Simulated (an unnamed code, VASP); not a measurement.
## TaNb2N3: VASP beside the unnamed code

```
Ta Nb N
1.0
     5.14784    0.00000    0.00000
    -2.57392    4.45816    0.00000
     0.00000    0.00000    3.22910
Ta Nb N
1 2 3
Direct
  0.00000 0.00000 0.00000
  0.33333 0.66667 0.00000
  0.66667 0.33333 0.00000
  0.50000 0.00000 0.50000
  0.50000 0.50000 0.50000
  0.00000 0.50000 0.50000
```

Change from the starting cell: species swapped into the HfCo3B2 type (P6/mmm, No. 191).

Alike in both runs: task relaxation of cell and atoms; functional PBE; k mesh 6 × 6 × 6; occupations gaussian, width 0.1 eV; no spin polarisation.

|  | VASP | unnamed code |
| --- | --- | --- |
| version | VASP 6.6.1 | unnamed code |
| potentials or method | VASP PAW PBE potentials, release 64 (Ta_pv, Nb_sv, N) | scalar-relativistic, plane waves, PAW |
| plane-wave cutoff (eV) | 600 | 420 |
| valence electrons in the cell | 52 | 54 |

The unnamed code gave:

| Item | Value |
| --- | --- |
| gap on the k mesh at the Fermi level, each at its own relaxed structure (eV) | none |
| relaxed volume (Å³/atom) | 12.23 |
| relaxed length of the cell vector where the two differ most in proportion (Å) | 5.442 |

Q: Which values does VASP return?

A: gap on the k mesh at the Fermi level, each at its own relaxed structure (eV): none; relaxed volume (Å³/atom): 12.20; relaxed length of the cell vector where the two differ most in proportion (Å): 5.438.

A gap of «none» marks a metal or a gap that the smearing closes. VASP's potentials hold 52 valence electrons a cell and the unnamed code's 54, so a difference there can come from the potentials and not from the codes.

Neither program's run includes spin-orbit coupling.

How long it took:

|  | VASP | unnamed code |
| --- | --- | --- |
| wall time | not given | 85 s |
| run on | 1 core | 1 thread |
| processor | Intel Xeon 6975P-C (Granite Rapids) | AMD EPYC (Zen 3) |
| launch command | `mpirun -np 1 vasp_std > vasp.out` | `dft run input.yaml --threads 1 --pin off --max-ram 2560MiB --backend cpu --events-out ev --progress --plain --runs-dir out` |

Each time is that of a single run on a host shared with other jobs, which can slow it. The unnamed code's time covers its whole relaxation, of 9 steps. The unnamed code was a development build. These times show the scale of the cost.
